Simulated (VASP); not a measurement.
# Ge: single point with PBE

Crystal: Ge.

```
Ge
1.0
    -1.67389    1.67389    1.67389
     1.67389   -1.67389    1.67389
     1.67389    1.67389   -1.67389
Ge
1
Direct
  0.00000 0.00000 0.00000
```

This isn't the form of Ge at room conditions, which is diamond.

```yaml
Program: VASP 6.6.1
Task: single point
Functional: PBE
Potentials_or_basis: VASP PAW PBE potentials, release 64 (Ge_d)
Cutoff: 520 eV
k_mesh: 20 × 20 × 20
Occupations: fermi-dirac, width 0.03 eV
Spin: no spin polarisation
Dipole_correction: no
Further_INCAR_settings: ALGO = Normal; EDIFF = 1e-06; NBANDS = 13
```

```json
{"Pressure": "1.3 GPa", "Band gap on the k mesh": "zero (bands 7 and 8 overlap by 12.24 eV)"}
```

Levels at points of the mesh, in eV from the Fermi level:
```
           k point  band 3  band 4  band 5  band 6  band 7  band 8  band 9  band 10  band 11  band 12
(0.00, 0.00, 0.00)  -24.77  -24.69  -24.69  -13.22    9.21    9.21    9.21    14.98    14.98    14.98
(0.50, 0.00, 0.00)  -24.69  -24.69  -24.63   -7.48   -5.36    4.39    6.75     9.52     9.70    19.42
(0.50, 0.50, 0.50)  -24.65  -24.65  -24.65   -2.59   -0.47   -0.47   -0.47     4.37     4.37    26.40
```

It took 22 s on 1 thread of Intel(R) Xeon(R) Platinum 8488C (Sapphire Rapids), with other jobs on the host, peak memory 0.18 GiB.
